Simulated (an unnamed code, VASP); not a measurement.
InAs in VASP and in the unnamed code

```
In As
1.0
    -0.03285    3.05229    3.05229
     3.05229   -0.03285    3.05229
     3.05229    3.05229   -0.03285
In As
1 1
Direct
  0.99907 0.99907 0.99907
  0.25093 0.25093 0.25093
```

Change from the starting cell: epitaxial_111 strain +1.0%.

Alike in both runs: task single point; functional PBE; k mesh 8 × 8 × 8; occupations fermi-dirac, width 0.02 eV; no spin polarisation.

|  | VASP | unnamed code |
| --- | --- | --- |
| version | VASP 6.6.1 | unnamed code |
| potentials or method | VASP PAW PBE potentials, release 64 (In_d, As_d) | plane waves, PAW |
| plane-wave cutoff (eV) | 510 | 420 |
| valence electrons in the cell | 28 | 28 |

```tsv
	VASP	unnamed code	unnamed code less VASP
pressure (GPa)	1.3	1.2	-0.07
traceless stress, the component that is largest in VASP (GPa)	0.35	0.35	-0.002
```

Time and hardware:

- unnamed code: 2.4 s of wall time on 2 threads of an AMD EPYC 7R13 (Zen 3), started by `dft run input.yaml --threads 2 --pin off --max-ram 20275MiB --backend cpu --events-out ev --progress --plain --runs-dir out`.

Each run was timed once on a host shared with other jobs, which can slow it. A time includes anything else that the run computed. The unnamed code was a development build. These times show the scale of the cost.
